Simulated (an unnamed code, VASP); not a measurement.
HgSe in VASP and in the unnamed code

File INCAR:

```
SYSTEM = HgSe
PREC = Accurate
ENCUT = 500
EDIFF = 1E-6
ISMEAR = -1
SIGMA = 0.01
LREAL = .FALSE.
LASPH = .TRUE.
NELM = 120
ALGO = Normal
ISIF = 2
LWAVE = .FALSE.
LCHARG = .FALSE.
GGA = PS
NBANDS = 16
GGA_COMPAT = .FALSE.
```

The input KPOINTS:

```
regular mesh
0
G
  8 8 8
  0 0 0
```

Contents of POSCAR:

```
HgSe
1.0
    0.0000000000      3.0460864528      3.0460864528
    3.0460864528      0.0000000000      3.0460864528
    3.0460864528      3.0460864528      0.0000000000
Hg Se
1 1
Direct
    0.0000000000      0.0000000000      0.0000000000
    0.7500000000      0.7500000000      0.7500000000
```

Input for the unnamed code:

```yaml
crystal:
  lattice:
    - [0.0, 3.0460864528, 3.0460864528]
    - [3.0460864528, 0.0, 3.0460864528]
    - [3.0460864528, 3.0460864528, 0.0]
  atoms:
    - { symbol: Hg, position: [0.0, 0.0, 0.0] }
    - { symbol: Se, position: [0.75, 0.75, 0.75] }
kpoints:
  mp_grid: { grid: [8, 8, 8] }
  band_path:
    path:
      - [0.0, 0.0, 0.0]
      - [-0.5, -0.5, 0.0]
      - [-0.375, -0.375, 0.25]
      - [-0.375, 0.0, 0.375]
      - [0.0, 0.0, 0.0]
      - [0.0, 0.0, 0.5]
      - [-0.5, -0.25, 0.25]
      - [-0.5, -0.5, 0.0]
    npoints: 5
scf:
  occupations: { method: fermi_dirac, width: 0.01 }
hamiltonian:
  xc: pbesol
  pseudopotentials: { kind: all_electron, lapw: { basis_error: 0.0005 } }
output:
  forces: true
  stress: true
  eigenvalues: true
```

Change from the starting cell: volume scaled by 1.01.

Alike in both runs: task single point; functional PBEsol; k mesh 8 × 8 × 8; occupations fermi-dirac, width 0.01 eV; no spin polarisation.

|  | VASP | unnamed code |
| --- | --- | --- |
| version | VASP 6.6.1 | unnamed code |
| potentials or method | VASP PAW PBE potentials, release 64 (Hg, Se), cutoff 500 eV | all-electron LAPW, scalar-relativistic |

|  | VASP | unnamed code | unnamed code less VASP |
| --- | --- | --- | --- |
| pressure (GPa) | 1.4 | 1.1 | -0.30 |

VASP's potentials were made for PBE, not for PBEsol. The unnamed code ran all-electron here, and VASP with PAW potentials.

Neither program's run includes spin-orbit coupling.

Cost of the runs:

- unnamed code: 39 s of wall time on 1 thread of an Arm Neoverse V1, started by `dft run input.yaml --threads 1 --pin off --max-ram 3072MiB --backend cpu --events-out ev --progress --plain --runs-dir out`.

Each run was timed once on a shared host, so it is rough. A run may also have computed things that aren't shown. The unnamed code was a development build. These times show the scale of the cost.
